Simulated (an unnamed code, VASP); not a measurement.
Two plane-wave programs on SnO

The input INCAR:

```
PREC = Accurate
ENCUT = 600
EDIFF = 1E-6
ISMEAR = -1
SIGMA = 0.02
LREAL = False
LASPH = True
NELM = 120
ALGO = Normal
ISIF = 2
LWAVE = False
LCHARG = False
GGA = PE
IVDW = 12
NBANDS = 17
GGA_COMPAT = False
```

Contents of KPOINTS:

```
regular mesh
0
Gamma
  10 10 10
```

The input POSCAR:

```
SnO
1.0
    3.1033277189      0.0000000000      0.0000000000
    0.0000000000      3.1033277189      0.0000000000
    0.0000000000      0.0000000000      3.1033277189
Sn O
1 1
Direct
    0.0000000000      0.0000000000      0.0000000000
    0.5000000000      0.5000000000      0.5000000000
```

Input for the unnamed code:

```yaml
crystal:
  lattice:
    - [3.1033277189, 0.0, 0.0]
    - [0.0, 3.1033277189, 0.0]
    - [0.0, 0.0, 3.1033277189]
  atoms:
    - { symbol: Sn, position: [0.0, 0.0, 0.0] }
    - { symbol: O, position: [0.5, 0.5, 0.5] }
basis:
  ecutwfc: 420
kpoints:
  mp_grid: { grid: [10, 10, 10] }
hamiltonian:
  xc: pbe
  dispersion: d3bj
scf:
  occupations: { method: fermi_dirac, width: 0.025 }
  convergence: { dr2_threshold: 1.0e-06 }
output:
  forces: true
  eigenvalues: true
  stress: true
```

Alike in both runs: task single point; functional PBE; dispersion D3(BJ); k mesh 10 × 10 × 10; no spin polarisation.

|  | VASP | unnamed code |
| --- | --- | --- |
| version | VASP 6.6.1 | unnamed code |
| potentials or method | VASP PAW PBE potentials, release 64 (Sn_d, O), cutoff 600 eV | scalar-relativistic, plane waves, PAW |
| occupations | fermi-dirac, width 0.02 eV | fermi-dirac, width 0.025 eV |
| valence electrons in the cell | 20 | 20 |

The unnamed code gave:

- gap on the k mesh at the Fermi level (eV): none
- pressure (GPa): 0.0

**Question.** What did VASP give for the same quantities?

**Answer.** gap on the k mesh at the Fermi level (eV): none; pressure (GPa): -0.1.

A gap of «none» marks a metal or a gap that the smearing closes. The unnamed code's warnings: force scf threshold loose, stress scf threshold loose.

Cost of the runs:

- unnamed code: 1.9 s of wall time on 2 threads of an AMD EPYC (Zen 3), started by `dft run input.yaml --threads 2 --pin off --max-ram 5120MiB --backend cpu --events-out ev --progress --plain --runs-dir out`.

Each run was timed once on a shared host, so it is rough. A time includes anything else that the run computed. The unnamed code was a development build. These times show the scale of the cost.
